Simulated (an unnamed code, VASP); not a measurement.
# Two plane-wave programs on Te

Contents of POSCAR:

```
Te
1.0
    2.3059043427      1.3313144930      1.6402250928
   -2.3059043427      1.3313144930      1.6402250928
    0.0000000000     -2.6626289859      1.6402250928
Te
1
Direct
    0.5000000000      0.5000000000      0.5000000000
```

Contents of INCAR.step1:

```
ALGO = Normal ; EDIFF = 1E-4
ENCUT = 520 ; GGA = PE
ISMEAR = 0 ; LASPH = True
LCHARG = False ; LREAL = False
LWAVE = True ; NBANDS = 9
NELM = 100 ; PREC = Accurate
SIGMA = 0.15
```

Contents of INCAR.step2:

```
ALGO = Normal ; EDIFF = 1E-6
ENCUT = 520 ; ISIF = 2
ISMEAR = 0 ; ISTART = 1
LASPH = True ; LCHARG = False
LMIXTAU = True ; LREAL = False
LWAVE = False ; METAGGA = R2SCAN
NBANDS = 9 ; NELM = 100
PREC = Accurate ; SIGMA = 0.15
```

KPOINTS

```
k-points
0
Gamma
  15 15 15
```

Input for the unnamed code:

```yaml
crystal:
  lattice:
    - [2.3059043427, 1.331314493, 1.6402250928]
    - [-2.3059043427, 1.331314493, 1.6402250928]
    - [0.0, -2.6626289859, 1.6402250928]
  atoms:
    - { symbol: Te, position: [0.5, 0.5, 0.5] }
basis:
  ecutwfc: 500
kpoints:
  mp_grid: { grid: [15, 15, 15] }
hamiltonian:
  xc: r2scan
scf:
  occupations: { method: gaussian, width: 0.15 }
output:
  forces: true
  stress: true
  eigenvalues: true
```

Change from the starting cell: strain +0.000 along x and y, -0.030 along z, atoms carried along.

Alike in both runs: task single point; functional r2SCAN; k mesh 15 × 15 × 15; occupations gaussian, width 0.15 eV; no spin polarisation.

|  | VASP | unnamed code |
| --- | --- | --- |
| version | VASP 6.6.1 | unnamed code |
| potentials or method | VASP PAW PBE potentials, release 64 (Te) | scalar-relativistic, plane waves, PAW |
| plane-wave cutoff (eV) | 520 | 500 |
| valence electrons in the cell | 6 | 16 |

|  | VASP | unnamed code | unnamed code less VASP |
| --- | --- | --- | --- |
| gap on the k mesh at the Fermi level (eV) | none | none | - |
| pressure (GPa) | 3.5 | 3.5 | +0.03 |
| traceless stress, the component that is largest in VASP (GPa) | -0.24 | -0.24 | +0.001 |

VASP's potentials were made for PBE, not for r2SCAN. A gap of «none» marks a metal or a gap that the smearing closes. With one functional, cell and mesh, what is left measures potentials, basis and numerics. VASP's potentials hold 6 valence electrons a cell and the unnamed code's 16, so a difference there can come from the potentials and not from the codes.

Neither program's run includes spin-orbit coupling.
